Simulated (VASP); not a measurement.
A run of VASP 6.6.1 is set up as follows.

INCAR

```
SYSTEM = Sr
PREC = Accurate
ENCUT = 520
EDIFF = 1E-7
ISMEAR = -1
SIGMA = 0.08
LREAL = .FALSE.
LASPH = .TRUE.
NELM = 100
ALGO = Normal
ISIF = 2
LWAVE = .FALSE.
LCHARG = .FALSE.
GGA = CA
NBANDS = 17
```

Contents of KPOINTS:

```
Automatic mesh
0
G
  10 10 5
  0 0 0
```

The input POSCAR:

```
Sr
1.0
    4.3531002229      0.0000000000      0.0000000000
   -2.1765501115      3.7698953782      0.0000000000
    0.0000000000      0.0000000000      7.0500000000
Sr
2
Direct
    0.3333333333      0.6666666667      0.2500000000
    0.6666666667      0.3333333333      0.7500000000
```

Potentials or basis: VASP PAW LDA potentials, release 64 (Sr_sv).

Command:

```sh
$ cat potpaw_LDA.64/Sr_sv/POTCAR > POTCAR
$ mpirun -np 1 vasp_std > vasp.out
```

Estimate the pressure.

-1.7 GPa.

Estimate the band gap on the k mesh.

zero (bands 10 and 11 overlap by 0.11 eV).

Stress tensor (GPa, compression positive):
```
-1.78  0.00  0.00
 0.00 -1.78  0.00
 0.00  0.00 -1.58
```

Caveat: the cell differs from its parent crystal (equal xx and yy strain of +1 %).

The LDA single point behind this (2 atoms in its input) took 30 s on one MPI rank of Intel Xeon 8481C. The host was shared, so the time is rough.
